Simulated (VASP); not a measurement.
Input of a VASP 6.6.1 run:

File INCAR:

```
ALGO = Normal
EDIFF = 1E-6
ENCUT = 600
GGA = PE
GGA_COMPAT = F
ISIF = 2
ISMEAR = 0
LASPH = T
LCHARG = F
LREAL = F
LWAVE = F
NBANDS = 16
NELM = 120
PREC = Accurate
SIGMA = 0.01
```

The input KPOINTS:

```
k-points
0
Gamma
  12 12 6
```

File POSCAR:

```
Mg3Sb2
1.0
    4.6788120287      0.0000000000      0.0000000000
   -2.3394060143      4.0519700764      0.0000000000
    0.0000000000      0.0000000000      7.4332908050
Mg Sb
3 2
Direct
    0.3333333333      0.6666666667      0.6326606553
    0.6666666667      0.3333333333      0.3673393447
    0.0000000000      0.0000000000      0.0000000000
    0.3333333333      0.6666666667      0.2291093382
    0.6666666667      0.3333333333      0.7708906618
```

Potentials or basis: VASP PAW PBE potentials, release 64 (Mg, Sb).

The run is started by

```console
$ cat potpaw_PBE.64/Mg/POTCAR potpaw_PBE.64/Sb/POTCAR > POTCAR
$ mpirun -np 1 vasp_std > vasp.out
```

(1) What does it give for the largest force?

(2) Estimate the pressure.

(3) Estimate the band gap on the k mesh.

Answers

(1) 0.011 eV/Å.

(2) -2.1 GPa.

(3) 0.04 eV (least direct gap 0.76 eV).

Caveat: semilocal functionals underestimate gaps, and a narrow one can read as zero; spin-orbit coupling is left out, which moves the levels of the heavy elements.

The PBE single point behind this (5 atoms in its input) took 5.8 min of wall time on one MPI rank of virtual AMD Turin. The host was shared, so the time is rough.
